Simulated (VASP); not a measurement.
A run of VASP 6.6.1:

File INCAR:

```
SYSTEM = Al3Cu
PREC = Accurate
ENCUT = 520
EDIFF = 1E-6
ISMEAR = -1
SIGMA = 0.15
LREAL = .False.
LASPH = .True.
NELM = 80
ALGO = Fast
ISIF = 2
LWAVE = .False.
LCHARG = .False.
GGA = CA
NBANDS = 18
```

The input KPOINTS:

```
Automatic mesh
0
Gamma
  16 16 6
  0 0 0
```

File POSCAR:

```
Al3Cu
1.0
    2.7427629247      0.0000000000      0.0000000000
    0.0000000000      2.7427629247      0.0000000000
    0.0000000000      0.0000000000      7.4466412606
Al Cu
3 1
Direct
    0.0000000000      0.0000000000      0.5000000000
    0.5000000000      0.5000000000      0.2210708101
    0.5000000000      0.5000000000      0.7789291899
    0.0000000000      0.0000000000      0.0000000000
```

Potentials or basis: VASP PAW LDA potentials, release 64 (Al, Cu).

Command:

```console
$ cat potpaw_LDA.64/Al/POTCAR potpaw_LDA.64/Cu/POTCAR > POTCAR
$ mpirun -np 1 vasp_std > vasp.out
```

Hardware: 1 thread of Intel(R) Xeon(R) 6975P-C (Granite Rapids) (shared host).

Task: How long does it take, and how much memory?

Result: It took 86 s on 1 thread of Intel(R) Xeon(R) 6975P-C (Granite Rapids), with other jobs on the host, peak memory 0.27 GiB. Counts: scf iterations 19, k points 180.
